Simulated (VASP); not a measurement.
B15As16 (a cell with a defect), 31 atoms in the cell. The cell holds a defect, 31 atoms: a = 8.330 Å, b = 8.330 Å, c = 8.330 Å, α = 109.47°, β = 109.47°, γ = 109.47°. 

* Program: VASP 6.6.1
* Task: single point
* Functional: PBE
* Potentials or basis: VASP PAW PBE potentials, release 64 (B, As)
* Cutoff: 420 eV
* k mesh: 1 × 1 × 1, shifted
* Occupations: fermi-dirac, width 0.01 eV
* Spin: no spin polarisation
* Dipole correction: no
* Charge: -3
* Further INCAR settings: LREAL = Auto; ALGO = Normal; EDIFF = 1e-06; NBANDS = 84; NELECT = 128.0

Potentials or basis: VASP PAW PBE potentials, release 64 (B, As).

Command:

```console
$ cat potpaw_PBE.64/B/POTCAR potpaw_PBE.64/As/POTCAR > POTCAR
$ mpirun -np 1 vasp_std > vasp.out
```

Hardware: 1 thread of AMD EPYC 7R43 64-Core Processor (Zen 3), with other jobs on the host.

Task: How long does it take, and how much memory?

Result: Run time: 66 s on 1 thread of AMD EPYC 7R43 64-Core Processor (Zen 3), on a shared host, peak memory 0.35 GiB. Counts: scf iterations 15, k points 1.
